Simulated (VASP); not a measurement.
**Ge: single point with PBE**

Ge, a slab with vacuum:

```
Ge
1.0
     3.98600    0.00000    0.00000
    -1.99300    3.45198    0.00000
     0.00000    0.00000   28.00000
Ge
2
Direct
  0.33333 0.66667 0.50000
  0.66667 0.33333 0.50000
```

```yaml
Program: VASP 6.6.1
Task: single point
Functional: PBE
Potentials_or_basis: VASP PAW PBE potentials, release 64 (Ge_d)
Cutoff: 520 eV
k_mesh: 12 × 12 × 1
Occupations: gaussian, width 0.1 eV
Spin: no spin polarisation
Dipole_correction: yes
Further_INCAR_settings: ALGO = Normal; EDIFF = 1e-07; NBANDS = 21
```

The band gap on the k mesh is zero (bands 14 and 15 overlap by 0.70 eV).

Levels at points of the mesh, in eV from the Fermi level:
```tsv
k point	band 10	band 11	band 12	band 13	band 14	band 15	band 16	band 17	band 18	band 19
(0.00, 0.00, 0.00)	-24.95	-12.43	-3.16	-1.62	-1.62	-0.65	3.08	3.29	3.29	4.14
(0.50, 0.00, 0.00)	-24.87	-10.30	-8.43	-3.24	-1.00	0.51	0.88	5.97	6.32	6.79
```

It took 5.2 min on 1 thread of Intel(R) Xeon(R) Platinum 8375C CPU @ 2.90GHz (Ice Lake), on a shared host, peak memory 0.5 GiB.
